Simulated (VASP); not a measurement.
A run of VASP 6.6.1 is set up as follows.

INCAR

```
PREC = Accurate
ENCUT = 520
EDIFF = 1E-7
ISMEAR = -1
SIGMA = 0.05
LREAL = F
LASPH = T
NELM = 60
ALGO = Normal
ISIF = 2
LWAVE = F
LCHARG = F
GGA = PE
NBANDS = 43
```

File KPOINTS:

```
Automatic mesh
0
Gamma
  3 3 9
```

POSCAR

```
ZnCl3
1.0
    9.8057062174      0.0000000000      0.0000000000
   -4.9028531087      8.4919906863      0.0000000000
    0.0000000000      0.0000000000      2.9095550000
Zn Cl
2 6
Direct
    0.6666666667      0.3333333333      0.7500000000
    0.3333333333      0.6666666667      0.2500000000
    0.1625209900      0.4434850000      0.7500000000
    0.8374790100      0.5565150000      0.2500000000
    0.4434850000      0.2809640100      0.2500000000
    0.2809640100      0.8374790100      0.7500000000
    0.5565150000      0.7190359900      0.7500000000
    0.7190359900      0.1625209900      0.2500000000
```

Potentials or basis: VASP PAW PBE potentials, release 64 (Zn, Cl).

Command:

```console
$ cat potpaw_PBE.64/Zn/POTCAR potpaw_PBE.64/Cl/POTCAR > POTCAR
$ mpirun -np 1 vasp_std > vasp.out
```

**Question.** Estimate the largest force.

**Answer.** 0.026 eV/Å.

**Question.** What does it give for the band gap on the k mesh?

**Answer.** Zero (bands 33 and 34 overlap by 1.57 eV).

Stress tensor (GPa, compression positive):
```
0.18 0.00 0.00
0.00 0.18 0.00
0.00 0.00 1.50
```

Cost: the PBE single point behind this (8 atoms in its input) needed 2.3 min of wall time on one MPI rank of AMD EPYC 9R45 (Zen 5). The host was shared with other jobs, which can slow a run.
